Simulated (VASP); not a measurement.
Write the native input for VASP 6.6.1 that does the following.

| Quantity | Value |
| --- | --- |
| Task | single point |
| Functional | PBEsol |
| Potentials or basis | VASP PAW PBE potentials, release 64 (Ga_d, N, Cl, H) |
| Cutoff | 520 eV |
| k mesh | 1 × 1 × 1 |
| Occupations | gaussian, width 0.03 eV |
| Spin | no spin polarisation |
| Dipole correction | no |
| Further INCAR settings | LREAL = Auto; ALGO = Normal; EDIFF = 1e-06; NBANDS = 371; NELMDL = -8 |

The structure of Ga36HN36Cl lies in POSCAR:

```
Ga36HN36Cl
1.0
    9.5670000000      0.0000000000      0.0000000000
    0.0000000000     10.3700000000      0.0000000000
    0.0000000000      0.0000000000     21.9440950296
Ga N Cl H
36 36 1 1
Direct
    0.1666666700      0.0000000000      0.1139258600
    0.0000000000      0.2500000000      0.1558772400
   -0.0003742800      0.0057073400      0.2414247300
    0.1664170300      0.2580927700      0.2809394500
    0.1621517000      0.0038721500      0.3678946400
    0.0000638600      0.2713724600      0.3971621600
    0.1666666700      0.5000000000      0.1139258600
    0.0000000000      0.7500000000      0.1558772400
   -0.0002313300      0.5070983100      0.2414208300
    0.1683795700      0.7554362400      0.2826933100
    0.1658877700      0.5064112900      0.3708783500
    0.0013801300      0.7699052200      0.3981164600
    0.5000000000      0.0000000000      0.1139258600
    0.3333333300      0.2500000000      0.1558772400
    0.3333172000      0.0067687700      0.2407572900
    0.5002912200      0.2580650800      0.2809275600
    0.5044387900      0.0038380100      0.3679698200
    0.3333347300      0.2725361800      0.3956815900
    0.5000000000      0.5000000000      0.1139258600
    0.3333333300      0.7500000000      0.1558772400
    0.3333507900      0.5066002600      0.2414315000
    0.4982920500      0.7555149600      0.2826503900
    0.5007797700      0.5064560500      0.3708239800
    0.3334137100      0.7539605900      0.4120171300
    0.8333333300      0.0000000000      0.1139258600
    0.6666666700      0.2500000000      0.1558772400
    0.6669975700      0.0057120900      0.2414501800
    0.8333372500      0.2572212000      0.2813110600
    0.8332772900      0.0038139000      0.3717718700
    0.6665877800      0.2715073100      0.3971751600
    0.8333333300      0.5000000000      0.1139258600
    0.6666666700      0.7500000000      0.1558772400
    0.6669397300      0.5071237100      0.2414052200
    0.8333251300      0.7566955200      0.2816689200
    0.8333637100      0.5046960600      0.3711710100
    0.6652051700      0.7697416800      0.3981159600
    0.1666666700      0.1885000000      0.1139258600
    0.0000000000      0.4385000000      0.1558772400
    0.0000167500      0.1929091600      0.2427403100
    0.1663481200      0.4451586600      0.2818727600
    0.1667065100      0.1910536100      0.3684656500
    0.0001251200      0.4452916300      0.4080274100
    0.1666666700      0.6885000000      0.1139258600
    0.0000000000      0.9385000000      0.1558772400
    0.0005005700      0.6941684500      0.2429545000
    0.1677758200      0.9440012000      0.2819577800
    0.1687256100      0.6942596500      0.3687130600
    0.0008693900      0.9450666700      0.4087672900
    0.5000000000      0.1885000000      0.1139258600
    0.3333333300      0.4385000000      0.1558772400
    0.3333416000      0.1936142600      0.2427145800
    0.5003427800      0.4451118500      0.2818588000
    0.5000109200      0.1910515600      0.3684811700
    0.3333418500      0.4455230100      0.4063283900
    0.5000000000      0.6885000000      0.1139258600
    0.3333333300      0.9385000000      0.1558772400
    0.3333222700      0.6934220000      0.2423427500
    0.4988573500      0.9440611500      0.2819740500
    0.4979218100      0.6942824200      0.3685830000
    0.3332718900      0.9428392900      0.4061901500
    0.8333333300      0.1885000000      0.1139258600
    0.6666666700      0.4385000000      0.1558772400
    0.6666845800      0.1928978700      0.2427211000
    0.8333265900      0.4447741100      0.2820607500
    0.8332952700      0.1915784600      0.3687906800
    0.6665635700      0.4454397400      0.4080588300
    0.8333333300      0.6885000000      0.1139258600
    0.6666666700      0.9385000000      0.1558772400
    0.6661677200      0.6941779600      0.2429408800
    0.8333274000      0.9445438500      0.2826076000
    0.8333593400      0.6925046100      0.3692763200
    0.6657594800      0.9449094600      0.4087364800
    0.3349562800      0.7157371500      0.5101709000
    0.3331068600      0.9719393700      0.4508745800
```

The input as run:

INCAR

```
SYSTEM = Ga36HN36Cl
PREC = Accurate ; ENCUT = 520
EDIFF = 1E-6 ; ISMEAR = 0
SIGMA = 0.03 ; LREAL = Auto
LASPH = .True. ; NELM = 120
ALGO = Normal ; ISIF = 2
LWAVE = .False. ; LCHARG = .False.
GGA = PS ; NBANDS = 371
GGA_COMPAT = .False. ; NELMDL = -8
```

KPOINTS

```
Automatic mesh
0
Gamma
  1 1 1
  0 0 0
```

Potentials or basis: VASP PAW PBE potentials, release 64 (Ga_d, N, Cl, H).

Launch:

```console
$ cat potpaw_PBE.64/Ga_d/POTCAR potpaw_PBE.64/N/POTCAR potpaw_PBE.64/Cl/POTCAR potpaw_PBE.64/H/POTCAR > POTCAR
$ mpirun -np 1 vasp_gam > vasp.out
```

It gave:

| Item | Value |
| --- | --- |
| Largest force | 2.687 eV/Å |
| Band gap on the k mesh | 0.71 eV |

Caveat: the k points lie up to 0.66 Å⁻¹ apart; there is no dipole correction, which matters where the two faces differ; semilocal functionals underestimate gaps, and a narrow one can read as zero; the PAW data sets were made with another functional, which shifts forces and pressure a little.

Wall time 110 min on 1 thread of AMD EPYC 7R13, with other jobs on the host, peak memory 1.9 GiB.
